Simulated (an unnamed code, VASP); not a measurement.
## Two plane-wave programs on LiF

```xyz
2
Lattice="0.0000 2.1751 1.9334 2.1751 0.0000 1.9334 2.1751 2.1751 0.0000" Properties=species:S:1:pos:R:3 pbc="T T T"
Li    0.0000    0.0000    0.0000
F     2.1751    2.1751    1.9334
```

Change from the starting cell: strain +0.080 along x and y, -0.040 along z, atoms carried along.

Alike in both runs: task single point; functional r2SCAN; k mesh 10 × 10 × 10; occupations gaussian, width 0.05 eV; no spin polarisation.

|  | VASP | unnamed code |
| --- | --- | --- |
| version | VASP 6.6.1 | unnamed code |
| potentials or method | VASP PAW PBE potentials, release 64 (Li_sv, F) | scalar-relativistic, plane waves, PAW |
| plane-wave cutoff (eV) | 520 | 500 |
| valence electrons in the cell | 10 | 10 |

|  | VASP | unnamed code | unnamed code less VASP |
| --- | --- | --- | --- |
| gap on the k mesh at the Fermi level (eV) | 9.11 | 8.96 | -0.154 |
| least direct gap on the mesh (eV) | 9.11 | 8.96 | -0.154 |

VASP's potentials were made for PBE, not for r2SCAN. With one functional, cell and mesh, what is left measures potentials, basis and numerics.

Noted on VASP's run: the cutoff is under 1.25 times that of the potentials, so the pressure is a little rough.

How long it took:

|  | VASP | unnamed code |
| --- | --- | --- |
| wall time | not given | 5 s |
| run on | 1 core | 1 thread |
| processor | Intel Xeon Platinum 8488C (Sapphire Rapids) | not recorded |
| launch command | `mpirun -np 1 vasp_std > vasp.out` | `dft run input.yaml --threads 1 --pin off --max-ram 1228MiB --backend cpu --events-out ev --progress --plain --runs-dir out` |

Each time is that of a single run on a shared host, so it is rough. A time includes anything else that the run computed. The unnamed code was a development build. These times show the scale of the cost.
